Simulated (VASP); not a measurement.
The system is HgTe.

```xyz
6
Lattice="4.6424 0.0060 -0.0008 -2.3160 3.9719 -0.0129 -0.0018 -0.0343 10.3484" Properties=species:S:1:pos:R:3 pbc="T T T"
Hg    0.7063    1.1160   -0.0579
Hg   -1.6264    2.7113    6.7514
Hg    3.4254   -0.0951    3.5012
Te    1.1585    1.8751    4.9400
Te   -1.2089    2.0527    1.8111
Te    2.3560   -0.0947    8.6644
```

Base run:

```yaml
Program: VASP 6.6.1
Functional: r2SCAN
Potentials_or_basis: VASP PAW PBE potentials, release 64 (Hg, Te)
Cutoff: 520 eV
k_mesh: 6 × 6 × 2
Occupations: gaussian, width 0.02 eV
Spin: no spin polarisation
```

Its results: band gap on the k mesh 0.59 eV, indirect (least direct gap 1.21 eV); pressure 2.3 GPa; largest force 2.683 eV/Å.

Problem. The run is repeated on the same cell with these changes: k mesh from 6 × 6 × 2 to 2 × 2 × 1. What comes out?

Solution. Band gap on the k mesh 0.64 eV, indirect (least direct gap 1.18 eV); pressure 4.8 GPa; largest force 2.725 eV/Å.

Caveats: some runs use coarse meshes; the PAW data sets were made with another functional, which shifts forces and pressure a little; spin-orbit coupling is left out, which moves the levels of the heavy elements.

A k mesh can miss the band edges.

Time and hardware: of two timed runs behind this (r2SCAN single point; inputs of 6 atoms), the shorter needed 2.5 min of wall time and the longer 17 min, on one MPI rank of AMD EPYC 9R45 (Zen 5) or Intel Xeon 6975P-C. Launch command: `mpirun -np 1 vasp_std > vasp.out`. The hosts were shared with other jobs, which can slow a run.
